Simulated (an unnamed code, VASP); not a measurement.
**CsCl: VASP beside the unnamed code**

```
Cs Cl
1.0
     0.00000    3.51000    3.65040
     3.51000    0.00000    3.65040
     3.51000    3.51000    0.00000
Cs Cl
1 1
Direct
  0.00000 0.00000 0.00000
  0.50000 0.50000 0.50000
```

Change from the starting cell: strain +0.000 along x and y, +0.040 along z, atoms carried along.

Alike in both runs: task single point; functional PBEsol; k mesh 6 × 6 × 6; occupations gaussian, width 0.05 eV; no spin polarisation.

|  | VASP | unnamed code |
| --- | --- | --- |
| version | VASP 6.6.1 | unnamed code |
| potentials or method | VASP PAW PBE potentials, release 64 (Cs_sv, Cl), cutoff 500 eV | scalar-relativistic, plane waves, PAW |
| valence electrons in the cell | 16 | 16 |

|  | VASP | unnamed code | unnamed code less VASP |
| --- | --- | --- | --- |
| gap on the k mesh at the Fermi level (eV) | 4.64 | 4.65 | +0.009 |
| least direct gap on the mesh (eV) | 4.65 | 4.66 | +0.012 |
| pressure (GPa) | -1.0 | -1.0 | 0.00 |
| traceless stress, the component that is largest in VASP (GPa) | -0.38 | -0.36 | +0.015 |

VASP's potentials were made for PBE, not for PBEsol.

Neither program's run includes spin-orbit coupling.
